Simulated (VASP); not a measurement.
# MoH6 (R-3) in VASP: relaxation of cell and atoms with PBE

Aim: the relaxation of cell and atoms of MoH6 with PBE.

Everything below comes from runs of VASP 6.6.1. Logs are shortened: lines on timing, memory, paths and dates and some standing lists are left out, and cuts for length are marked.

### Step 1. The cell of the first run

It takes space group R-3 (No. 148, trigonal). The conventional cell has a = 4.249 Å, b = 4.249 Å, c = 11.642 Å, α = 90.00°, β = 90.00°, γ = 120.00°. Within 2.3 Å of H (site symmetry 1) lie 1 Mo at 1.56 Å and 4 H at 2.17 to 2.25 Å. Within 2.1 Å of Mo (site symmetry -3) lie 6 H at 1.56 Å.

The cell was generated, and may not be a known phase.

### Step 2. Relaxation of cell and atoms, PBE

File INCAR:

```
  PREC = Accurate
  ENCUT = 500
  EDIFF = 1E-7
  ISMEAR = 0
  SIGMA = 0.15
  LREAL = False
  LASPH = True
  NELM = 120
  ALGO = Normal
  ISIF = 3
  LWAVE = False
  LCHARG = False
  GGA = PE
  IBRION = 2
  NSW = 36
  EDIFFG = -0.08
  GGA_COMPAT = False
  NELMIN = 4
```

File KPOINTS:

```
regular mesh
0
Gamma
  3 3 3
```

File POSCAR:

```
MoH6
1.0
    2.1246060800      1.2266419000      3.8806872000
   -2.1246060800      1.2266419000      3.8806872000
    0.0000000000     -2.4532837900      3.8806872000
H Mo
6 1
Direct
    0.3750000000      0.0800000000      0.7850000300
    0.7850000300      0.3750000000      0.0800000000
    0.0800000000      0.7850000300      0.3750000000
    0.6250000000      0.9200000000      0.2149999700
    0.2149999700      0.6250000000      0.9200000000
    0.9200000000      0.2149999700      0.6250000000
    0.0000000000      0.0000000000      0.0000000000
```

Potentials or basis: VASP PAW PBE potentials, release 64 (H, Mo_sv).

Launch:

```
$ cat potpaw_PBE.64/H/POTCAR potpaw_PBE.64/Mo_sv/POTCAR > POTCAR
$ mpirun -np 1 vasp_std > vasp.out
```

OUTCAR:

```text
PREC = Accurate
   ENCUT = 500
   EDIFF = 1E-7
   ISMEAR = 0
   LREAL = False
   LASPH = True
   NELM = 120
   ISIF = 3
   GGA = PE
   IBRION = 2
   NSW = 36
   EDIFFG = -0.08
   NELMIN = 4

 ion  position               nearest neighbor table
   1  0.375  0.080  0.785-   7 1.56
   2  0.785  0.375  0.080-   7 1.56
   3  0.080  0.785  0.375-   7 1.56
   4  0.625  0.920  0.215-   7 1.56
   5  0.215  0.625  0.920-   7 1.56
   6  0.920  0.215  0.625-   7 1.56
   7  0.000  0.000  0.000-   2 1.56   5 1.56   3 1.56   6 1.56   1 1.56   4 1.56

  LATTYP: Found a trigonal (rhomboedric) cell.
 ALAT       =     4.5911147329
 COS(alpha) =     0.5716975626

  Lattice vectors:

 A1 = (   2.1246060800,   1.2266419000,   3.8806872000)
 A2 = (  -2.1246060800,   1.2266419000,   3.8806872000)
 A3 = (   0.0000000000,  -2.4532837900,   3.8806872000)

Analysis of symmetry for initial positions (statically):
=====================================================================
 Subroutine PRICEL returns:
 Original cell was already a primitive cell.

 Routine SETGRP: Setting up the symmetry group for a
 trigonal (rhombohedral) supercell.

 Subroutine GETGRP returns: Found  6 space group operations
 (whereof  6 operations were pure point group operations)
 out of a pool of 12 trial point group operations.

The static configuration has the point symmetry S_6 .

Analysis of symmetry for dynamics (positions and initial velocities):
=====================================================================
 Subroutine PRICEL returns:
 Original cell was already a primitive cell.

 Routine SETGRP: Setting up the symmetry group for a
 trigonal (rhombohedral) supercell.

 Subroutine GETGRP returns: Found  6 space group operations
 (whereof  6 operations were pure point group operations)
 out of a pool of 12 trial point group operations.

The dynamic configuration has the point symmetry S_6 .

 Subroutine INISYM returns: Found  6 space group operations
 (whereof  6 operations are pure point group operations),
 and found     1 'primitive' translations

----------------------------------------------------------------------------------------

                                     Primitive cell

  volume of cell :      60.6815

  direct lattice vectors                    reciprocal lattice vectors
     2.124606080  1.226641900  3.880687200     0.235337743  0.135872309  0.085895440
    -2.124606080  1.226641900  3.880687200    -0.235337743  0.135872309  0.085895440
     0.000000000 -2.453283790  3.880687200     0.000000000 -0.271744618  0.085895440

  length of vectors
     4.591114733  4.591114733  4.591114734     0.284996779  0.284996779  0.284996779

  position of ions in fractional coordinates (direct lattice)
     0.375000000  0.080000000  0.785000030
     0.785000030  0.375000000  0.080000000
     0.080000000  0.785000030  0.375000000
     0.625000000  0.920000000  0.214999970
     0.214999970  0.625000000  0.920000000
     0.920000000  0.214999970  0.625000000
     0.000000000  0.000000000  0.000000000

  ion indices of the primitive-cell ions
   primitive index   ion index
                 1           1
                 2           2
                 3           3
                 4           4
                 5           5
                 6           6
                 7           7

----------------------------------------------------------------------------------------

 KPOINTS: regular mesh

Automatic generation of k-mesh.
 Grid dimensions read from file:
 generate k-points for:    3    3    3

 Generating k-lattice:

  Cartesian coordinates                     Fractional coordinates (reciprocal lattice)
     0.078445914  0.045290770  0.028631813     0.333333333 -0.000000000 -0.000000000
    -0.078445914  0.045290770  0.028631813    -0.000000000  0.333333333 -0.000000000
     0.000000000 -0.090581539  0.028631813     0.000000000  0.000000000  0.333333333

  Length of vectors
     0.094998926  0.094998926  0.094998926

  Shift w.r.t. Gamma in fractional coordinates (k-lattice)
     0.000000000  0.000000000  0.000000000

 Subroutine IBZKPT returns following result:
 ===========================================

 Found      6 irreducible k-points:

 Following reciprocal coordinates:
            Coordinates               Weight
  0.000000  0.000000  0.000000      1.000000
  0.333333 -0.000000  0.000000      6.000000
  0.333333  0.333333 -0.000000      6.000000
 -0.333333  0.333333  0.000000      6.000000
  0.333333  0.333333  0.333333      2.000000
 -0.333333  0.333333  0.333333      6.000000
   k-points           NKPTS =      6   k-points in BZ     NKDIM =      6   number of bands    NBANDS=     14
   number of dos      NEDOS =    301   number of ions     NIONS =      7
   total plane-waves  NPLWV =  46656
   dimension x,y,z NGX =    36 NGY =   36 NGZ =   36
   dimension x,y,z NGXF=    72 NGYF=   72 NGZF=   72
   ions per type =               6   1
   NGX,Y,Z   is equivalent  to a cutoff of  13.04, 13.04, 13.04 a.u.
   NGXF,Y,Z  is equivalent  to a cutoff of  26.07, 26.07, 26.07 a.u.
 SYSTEM =  unknown system
   PREC   = accura    normal or accurate (medium, high low for compatibility)
   ISTART =      0    job   : 0-new  1-cont  2-samecut
   ICHARG =      2    charge: 1-file 2-atom 10-const
   ISPIN  =      1    spin polarized calculation?
   LNONCOLLINEAR =      F non collinear calculations
   LSORBIT =      F    spin-orbit coupling
   LASPH  =      T    aspherical Exc in radial PAW
   ENCUT  =  500.0 eV  36.75 Ry    6.06 a.u.   8.37  8.37  8.37*2*pi/ulx,y,z
   NELM   =    120;   NELMIN=  4; NELMDL= -5     # of ELM steps
   EDIFF  = 0.1E-06   stopping-criterion for ELM
   LREAL  =      F    real-space projection
   EDIFFG = -.8E-01   stopping-criterion for IOM
   NSW    =     36    number of steps for IOM
   IBRION =      2    ionic relax: 0-MD 1-quasi-New 2-CG
   NFREE  =      1    steps in history (QN), initial steepest desc. (CG)
   ISIF   =      3    stress and relaxation
   ISYM   =      2    0-nonsym 1-usesym 2-fastsym
   POTIM  = 0.5000    time-step for ionic-motion
   TEBEG  =    0.0;   TEEND  =   0.0 temperature during run
   PSTRESS=    0.0 pullay stress
   NELECT =      20.0000    total number of electrons
   NUPDOWN=      -1.0000    fix difference up-down
   EMIN   =  10.00;   EMAX   =-10.00  energy-range for DOS
   EFERMI =   0.00;   METHOD = LEGACY
   ISMEAR =     0;   SIGMA  =   0.15  broadening in eV -4-tet -1-fermi 0-gaus
   EFERMI_NEDOS =   21; number of points for ismear=-14 and -15
   IALGO  =     38    algorithm
   IMIX   =      4    mixing-type and parameters
     AMIX     =   0.40;   BMIX     =  1.00
     AMIX_MAG =   1.60;   BMIX_MAG =  1.00
  volume/ion in A,a.u.               =       8.67        58.50
  Fermi-wavevector in a.u.,A,eV,Ry     =   1.130836  2.136969 17.398982  1.278789
  Thomas-Fermi vector in A             =   2.267533
   LORBIT       =      0    0 simple, 1 ext, 2 COOP (PROOUT), +10 PAW based schemes
   GGA     = PE    functional components
   LHFCALC =     F    Hartree Fock is set to
   AEXX    =    0.0000 exact exchange contribution
   IVDW    =     0    specifies the selected vdW correction
   LEPSILON=     F    determine dielectric tensor
   LRPA    =     F    only Hartree local field effects (RPA)
 conjugate gradient relaxation of ions
 non-spin polarized calculation
 Gauss-broadening in eV      SIGMA  =   0.15
  energy-cutoff  :      500.00
  volume of cell :       60.68
 maximum number of plane-waves:      1581
 NGX is ok and might be reduce to    36

--------------------------------------- Ionic step        1  -------------------------------------------

 number of electron      20.0000002 magnetization

 Free energy of the ion-electron system (eV)
  ---------------------------------------------------
  ext. energy  EPLUGINS =         0.00000000
  ---------------------------------------------------
  free energy    TOTEN  =       -19.81119046 eV

  energy without entropy =      -19.75874684  energy(sigma->0) =      -19.78496865

------------------------ aborting loop because EDIFF is reached ----------------------------------------

  FORCE on cell =-STRESS in cart. coord.  units (eV):
  Direction    XX          YY          ZZ          XY          YZ          ZX
  --------------------------------------------------------------------------------------
  -------------------------------------------------------------------------------------
  Total        7.3574681      7.3574681     12.2060159     -0.0000000      0.0000000     -0.0000000
  in kB      194.2597679    194.2597693    322.2763300     -0.0000004      0.0000003     -0.0000000
  external PRESSURE =     236.9319558 kB  Pullay stress =       0.0000000 kB
[... 420 lines left out ...]
 k-point     6 :      -0.3333    0.3333    0.3333
  band No.  band energies     occupation
      1     -48.1300      2.00000
      2     -23.6819      2.00000
      3     -22.6247      2.00000
      4     -21.7398      2.00000
      5      -1.5252      2.00000
      6       3.3770      2.00000
      7       6.3145      2.00000
      8       7.6343      2.00000
      9       9.0684      2.00000
     10      11.7666      2.00000
     11      15.2896      0.00000
     12      15.3104      0.00000
     13      17.2324      0.00000
     14      19.6988      0.00000

[... ionic steps 4 to 26 ...]

--------------------------------------- Ionic step       27  -------------------------------------------

 number of electron      20.0000004 magnetization

------------------------ aborting loop because EDIFF is reached ----------------------------------------

  FORCE on cell =-STRESS in cart. coord.  units (eV):
  Direction    XX          YY          ZZ          XY          YZ          ZX
  --------------------------------------------------------------------------------------
  -------------------------------------------------------------------------------------
  Total        0.3564860      0.3564860      3.5272019     -0.0000000      0.0000000      0.0000000
  in kB       13.7994428     13.7994428    136.5366906     -0.0000002      0.0000001      0.0000000
  external PRESSURE =      54.7118588 kB  Pullay stress =       0.0000000 kB
[... 67 lines left out ...]
  energy  without entropy=      -27.2598259261  energy(sigma->0) =      -27.26920087

--------------------------------------- Ionic step       29  -------------------------------------------

 number of electron      19.9999998 magnetization

 Free energy of the ion-electron system (eV)
  ---------------------------------------------------
  ext. energy  EPLUGINS =         0.00000000
  ---------------------------------------------------
  free energy    TOTEN  =       -27.28027941 eV

  energy without entropy =      -27.26152648  energy(sigma->0) =      -27.27090294

 E-fermi :   4.2810     XC(G=0): -10.5169

 val. band max:        4.2697100746   @ k =   0.0000   0.0000   0.0000
 cond. band min:       4.2866830487   @ k =   0.3333   0.3333   0.3333
 fundamental gap:      0.0169729741
 Fermi energy:         4.2810307628

 k-point     1 :       0.0000    0.0000    0.0000
  band No.  band energies     occupation
      1     -56.3303      2.00000
      2     -30.5097      2.00000
      3     -30.2879      2.00000
      4     -30.2879      2.00000
      5      -6.7645      2.00000
      6      -3.2166      2.00000
      7       0.6718      2.00000
      8       2.9799      2.00000
      9       2.9799      2.00000
     10       4.2697      1.08500
     11       4.2697      1.08500
     12       7.3424      0.00000
[... 119 lines left out ...]
  FREE ENERGIE OF THE ION-ELECTRON SYSTEM (eV)
  ---------------------------------------------------
  free  energy   TOTEN  =       -27.2802794065 eV

  energy  without entropy=      -27.2615264817  energy(sigma->0) =      -27.27090294

 reached required accuracy - stopping structural energy minimisation
```

It took 4.3 min on 1 thread of Intel Xeon 8481C, shared host; peak memory 0.24 GiB.

Results:

```yaml
Free_energy: -27.2803 eV
Relaxed_volume: 6.13 Å³/atom
Relaxed_cell: a = 5.558 Å, b = 5.558 Å, c = 5.558 Å, α = 32.04°, β = 32.04°, γ = 32.04°
Space_group_after_relaxing_to_0.1_Å: R-3 (No. 148)
Pressure_after_relaxing: 0.1 GPa
Largest_force_after_relaxing: 0.019 eV/Å
Band_gap_on_the_k_mesh: zero (bands 10 and 11 overlap by 0.02 eV)
```

Forces in eV/Å, atoms in the order of the input:
```
H    0.007  0.009 -0.015
H   -0.011  0.001 -0.015
H    0.005 -0.010 -0.015
H   -0.007 -0.009  0.015
H    0.011 -0.001  0.015
H   -0.005  0.010  0.015
Mo   0.000  0.000  0.000
```

Stress tensor (GPa, compression positive):
```
 0.25  0.00  0.00
 0.00  0.25  0.00
 0.00  0.00 -0.23
```

Final structure:
```yaml
crystal:
  lattice:
    - [1.53369, 0.88548, 5.26810]
    - [-1.53369, 0.88548, 5.26810]
    - [0.00000, -1.77096, 5.26810]
  atoms:
    - { symbol: H, position: [0.37340, 0.09147, 0.82371] }
    - { symbol: H, position: [0.82371, 0.37340, 0.09147] }
    - { symbol: H, position: [0.09147, 0.82371, 0.37340] }
    - { symbol: H, position: [0.62660, 0.90853, 0.17629] }
    - { symbol: H, position: [0.17629, 0.62660, 0.90853] }
    - { symbol: H, position: [0.90853, 0.17629, 0.62660] }
    - { symbol: Mo, position: [0.00000, 0.00000, 0.00000] }
```

Caveat: the k points lie up to 0.80 Å⁻¹ apart in the final cell; the volume moved by over 15 % at a fixed basis, so the end points are rough.
